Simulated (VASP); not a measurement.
Crystal: BaS.

```
Ba S
1.0
     3.83376    0.00000    0.00000
     0.00000    3.83376    0.00000
     0.00000    0.00000    3.83376
Ba S
1 1
Direct
  0.00000 0.00000 0.00000
  0.50000 0.50000 0.50000
```

Base run:

```yaml
Program: VASP 6.6.1
Functional: HSE06
Potentials_or_basis: VASP PAW PBE potentials, release 64 (Ba_sv, S)
Cutoff: 400 eV
k_mesh: 4 × 4 × 4
Occupations: gaussian, width 0.01 eV
Spin: no spin polarisation
```

Its results: band gap on the k mesh 2.34 eV (least direct gap 2.46 eV); pressure 0.5 GPa.

Q: After a change of settings the same cell gave: band gap on the k mesh 1.80 eV (least direct gap 1.90 eV); pressure 1.0 GPa. Which change was it?
A. functional from HSE06 to PBE; cutoff from 400 eV to 500 eV; k mesh from 4 × 4 × 4 to 8 × 8 × 8
B. functional from HSE06 to PBE; cutoff from 400 eV to 500 eV; k mesh from 4 × 4 × 4 to 2 × 2 × 2
C. functional from HSE06 to r2SCAN; cutoff from 400 eV to 550 eV

A: C.

Caveats: the structure was generated, so it needn't be the stable form of BaS; the PAW data sets were made with another functional, which shifts forces and pressure a little; spin-orbit coupling is left out, which moves the levels of the heavy elements.

Wall times with 2 atoms in the input: PBE single point (2 runs), 3.3 to 15 s each; r2SCAN single point, 31 s; HSE06 single point, 3.4 min. They ran on one MPI rank of AMD EPYC 7R13 (Zen 3). Launch command: `mpirun -np 1 vasp_std > vasp.out`. This isn't a like-for-like benchmark. The hosts were shared with other jobs.
